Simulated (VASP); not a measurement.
# Sc (Im-3m) in VASP: a series of runs, part 2 of 2

VASP 6.6.1. Earlier steps stand in the parts before.

**6. Single point, revPBE (27.73 Å³/atom)**

This run uses another cell than the first one, of 27.73 Å³/atom.

INCAR reads:

```
SYSTEM = Sc
  PREC = Accurate
  ENCUT = 500
  EDIFF = 1E-6
  ISMEAR = -1
  SIGMA = 0.1
  LREAL = .False.
  LASPH = .True.
  NELM = 120
  ALGO = Normal
  ISIF = 2
  LWAVE = .False.
  LCHARG = .True.
  GGA = RE
  LELF = .True.
  LVHAR = .True.
  NBANDS = 12
  GGA_COMPAT = .False.
```

KPOINTS reads:

```
regular mesh
0
Gamma
  13 13 13
  0 0 0
```

POSCAR reads:

```
Sc
1.0
   -1.9066963775      1.9066963775      1.9066963775
    1.9066963775     -1.9066963775      1.9066963775
    1.9066963775      1.9066963775     -1.9066963775
Sc
1
Direct
    0.0000000000      0.0000000000      0.0000000000
```

Potentials or basis: VASP PAW PBE potentials, release 64 (Sc_sv).

On the command line:

```sh
> cat potpaw_PBE.64/Sc_sv/POTCAR > POTCAR
> mpirun -np 1 vasp_std > vasp.out
```

OUTCAR:

```text
SYSTEM = Sc
   PREC = Accurate
   ENCUT = 500
   EDIFF = 1E-6
   ISMEAR = -1
   LREAL = .False.
   LASPH = .True.
   NELM = 120
   ISIF = 2
   GGA = RE

 ion  position               nearest neighbor table
   1  0.000  0.000  0.000-

  LATTYP: Found a body centered cubic cell.
 ALAT       =     3.8133927550

  Lattice vectors:

 A1 = (  -1.9066963775,   1.9066963775,   1.9066963775)
 A2 = (   1.9066963775,  -1.9066963775,   1.9066963775)
 A3 = (   1.9066963775,   1.9066963775,  -1.9066963775)

Analysis of symmetry for initial positions (statically):
=====================================================================
 Subroutine PRICEL returns:
 Original cell was already a primitive cell.

 Routine SETGRP: Setting up the symmetry group for a
 body centered cubic supercell.

 Subroutine GETGRP returns: Found 48 space group operations
 (whereof 48 operations were pure point group operations)
 out of a pool of 48 trial point group operations.

The static configuration has the point symmetry O_h .

Analysis of symmetry for dynamics (positions and initial velocities):
[... 164 lines left out ...]
  band No.  band energies     occupation
      1     -46.7984      2.00000
      2     -25.2107      2.00000
      3     -25.2107      2.00000
      4     -25.2107      2.00000
      5      -1.7844      2.00000
      6       4.5181      0.00000
      7       4.5181      0.00000
      8       4.5181      0.00000
      9       5.7164      0.00000
     10       5.7164      0.00000
     11      16.5351      0.00000
     12      16.5351      0.00000
[... 331 lines left out ...]
 k-point    24 :       0.2308    0.0769    0.0769
  band No.  band energies     occupation
      1     -46.7716      2.00000
      2     -25.3934      2.00000
      3     -25.2669      2.00000
      4     -25.2236      2.00000
      5       0.4656      2.00000
      6       3.5863      0.03854
      7       3.6763      0.01584
      8       5.6448      0.00000
      9       5.8440      0.00000
     10       6.2144      0.00000
     11      11.7791      0.00000
     12      13.5277      0.00000

 [... further k-points ...]

------------------------ aborting loop because EDIFF is reached ----------------------------------------

  FORCE on cell =-STRESS in cart. coord.  units (eV):
  Direction    XX          YY          ZZ          XY          YZ          ZX
  --------------------------------------------------------------------------------------
  -------------------------------------------------------------------------------------
  Total       -0.5881375     -0.5881375     -0.5881375     -0.0000000     -0.0000000      0.0000000
  in kB      -33.9848120    -33.9848120    -33.9848120     -0.0000000     -0.0000000      0.0000000
  external PRESSURE =     -33.9848120 kB  Pullay stress =       0.0000000 kB

 VOLUME and BASIS-vectors are now :
 -----------------------------------------------------------------------------
  energy-cutoff  :      500.00
  volume of cell :       27.73
      direct lattice vectors                 reciprocal lattice vectors
    -1.906696378  1.906696378  1.906696378     0.000000000  0.262233676  0.262233676
     1.906696378 -1.906696378  1.906696378     0.262233676  0.000000000  0.262233676
     1.906696378  1.906696378 -1.906696378     0.262233676  0.262233676  0.000000000

 POSITION                                       TOTAL-FORCE (eV/Angst)
 -----------------------------------------------------------------------------------
      0.00000      0.00000      0.00000         0.000000     -0.000000     -0.000000
 -----------------------------------------------------------------------------------
    total drift:                                0.000000      0.000000     -0.000000

  FREE ENERGIE OF THE ION-ELECTRON SYSTEM (eV)
  ---------------------------------------------------
  free  energy   TOTEN  =        -5.9188144686 eV

  energy  without entropy=       -5.8330122766  energy(sigma->0) =       -5.87591337
```

OSZICAR:

```text
N       E                     dE             d eps       ncg     rms          rms(c)
DAV:   1     0.738393837098E+02    0.73839E+02   -0.49532E+03  2024   0.846E+02
DAV:   2    -0.528559931559E+01   -0.79125E+02   -0.77727E+02  2016   0.283E+02
DAV:   3    -0.673650498124E+01   -0.14509E+01   -0.14246E+01  2760   0.488E+01
DAV:   4    -0.676310207971E+01   -0.26597E-01   -0.26563E-01  2528   0.537E+00
DAV:   5    -0.676349350586E+01   -0.39143E-03   -0.39142E-03  2652   0.613E-01    0.494E+00
DAV:   6    -0.600795778839E+01    0.75554E+00   -0.10814E+00  3044   0.149E+01    0.148E+00
DAV:   7    -0.592480716436E+01    0.83151E-01   -0.20227E-01  3116   0.609E+00    0.738E-01
DAV:   8    -0.592194284022E+01    0.28643E-02   -0.36655E-02  2828   0.283E+00    0.313E-01
DAV:   9    -0.591883026011E+01    0.31126E-02   -0.94383E-03  2964   0.136E+00    0.390E-02
DAV:  10    -0.591882101398E+01    0.92461E-05   -0.20167E-04  3072   0.178E-01    0.156E-02
DAV:  11    -0.591881407844E+01    0.69355E-05   -0.17871E-05  3088   0.620E-02    0.149E-03
DAV:  12    -0.591881446864E+01   -0.39021E-06   -0.15078E-07  1168   0.400E-03
   1 F= -.59188145E+01 E0= -.58759134E+01  d E =-.858022E-01
```

It took 12 s on 1 thread of Intel Xeon Platinum 8259CL at 2.50GHz (Skylake/Cascade Lake), shared host; peak memory 0.15 GiB.

Results:

```
Free energy            : -5.9188 eV
Pressure               : -3.4 GPa
Band gap on the k mesh : zero (an odd number of electrons rules out a gap without spin polarisation)
```

Levels at points of the mesh, in eV from the Fermi level:
```
           k point  band 3  band 4  band 5  band 6  band 7  band 8
(0.00, 0.00, 0.00)  -28.40  -28.40   -4.98    1.32    1.32    1.32
```

Caveat: the cell stands under tension; the PAW data sets were made with another functional, which shifts forces and pressure a little.

**7. Summary**

| cell | k mesh | gap on the mesh (eV) | pressure (GPa) |
| --- | --- | --- | --- |
| a = 3.219 Å, angles 109.5°, 1 atom | 12 × 12 × 12 | none | 0.0 |
| a = 3.085 Å, angles 109.5°, 1 atom | 13 × 13 × 13 | none | 7.9 |
| a = 3.175 Å, angles 109.5°, 1 atom | 13 × 13 × 13 | none | 2.2 |
| a = 3.219 Å, angles 109.5°, 1 atom | 13 × 13 × 13 | none | 0.0 |
| a = 3.302 Å, angles 109.5°, 1 atom | 13 × 13 × 13 | none | -3.4 |

Alike in all rows: task single point; level revPBE; potentials or basis VASP PAW PBE potentials, release 64 (Sc_sv); no spin polarisation; cutoff (eV) 500; smearing fermi-dirac 0.1 eV.

Caveats: the PAW data sets were made with another functional, which shifts forces and pressure a little; the cell stands under pressure (at least some runs); the cell stands under tension (at least some runs).

Total energies depend on the potentials used, so only differences within one code and one set of settings carry meaning.
